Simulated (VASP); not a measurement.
Write the native input for VASP 6.6.1 that does the following.

```yaml
Task: single point
Functional: PBE-based screened hybrid with 40 % exact exchange
Potentials_or_basis: VASP PAW PBE potentials, release 64 (Ti_sv, O, S)
Cutoff: 520 eV
k_mesh: 6 × 6 × 1
Occupations: gaussian, width 0.01 eV
Spin: no spin polarisation
Dipole_correction: yes
Grid_for_exact_exchange_PRECFOCK: Normal
Share_of_exact_exchange: 0.4
Further_INCAR_settings: ALGO = Normal; EDIFF = 1e-06; NBANDS = 19
Screening_parameter: 0.1 1/Å
```

The system is TiSO, a slab with vacuum.

```xyz
3
Lattice="3.1668 0.0000 0.0000 -1.5834 2.7425 0.0000 0.0000 0.0000 29.5360" Properties=species:S:1:pos:R:3 pbc="T T T"
Ti    0.0000    0.0000    9.2628
O     0.0000    1.8283   10.0483
S     1.5834    0.9142    7.6889
```

The input as run:

POSCAR

```
TiSO
1.0
    3.1667696418      0.0000000000      0.0000000000
   -1.5833848209      2.7425029577      0.0000000000
    0.0000000000      0.0000000000     29.5360470112
Ti O S
1 1 1
Direct
    0.0000000000      0.0000000000      0.3136102055
    0.3333333333      0.6666666667      0.3402049802
    0.6666666667      0.3333333333      0.2603220375
```

INCAR.step1

```
SYSTEM = TiSO
PREC = Accurate ; ENCUT = 520
EDIFF = 1E-5 ; ISMEAR = 0
SIGMA = 0.01 ; LREAL = .False.
LASPH = .True. ; NELM = 120
ALGO = Normal ; ISIF = 2
LWAVE = .True. ; LDIPOL = .True.
IDIPOL = 3 ; DIPOL = 0.5 0.5 0.305
GGA = PE ; NBANDS = 19
GGA_COMPAT = .False. ; NELMDL = -8
```

INCAR.step2

```
SYSTEM = TiSO
PREC = Accurate ; ENCUT = 520
EDIFF = 1E-6 ; ISMEAR = 0
SIGMA = 0.01 ; LREAL = .False.
LASPH = .True. ; NELM = 120
ALGO = Normal ; ISIF = 2
LWAVE = .False. ; LCHARG = .True.
LDIPOL = .True. ; IDIPOL = 3
DIPOL = 0.5 0.5 0.305 ; GGA = PE
LHFCALC = .True. ; AEXX = 0.4
HFSCREEN = 0.1 ; PRECFOCK = Normal
LELF = .True. ; LVHAR = .True.
LVACPOTAV = .True. ; ISTART = 1
NBANDS = 19 ; GGA_COMPAT = .False.
```

KPOINTS

```
regular mesh
0
Gamma
  6 6 1
  0 0 0
```

Potentials or basis: VASP PAW PBE potentials, release 64 (Ti_sv, O, S).

Launch:

```sh
$ cat potpaw_PBE.64/Ti_sv/POTCAR potpaw_PBE.64/O/POTCAR potpaw_PBE.64/S/POTCAR > POTCAR
$ cp INCAR.step1 INCAR
$ mpirun -np 1 vasp_std > vasp.out
$ cp INCAR.step2 INCAR
$ mpirun -np 1 vasp_std > vasp.out
```

It gave:

| Property | Result |
| --- | --- |
| Largest force | 0.687 eV/Å |
| Band gap on the k mesh | 2.57 eV |

Caveat: the PAW data sets were made with another functional, which shifts forces and pressure a little.

Wall time 39 min on 1 thread of Intel(R) Xeon(R) Platinum 8259CL CPU @ 2.50GHz (Skylake/Cascade Lake), with other jobs on the host, peak memory 0.51 GiB.
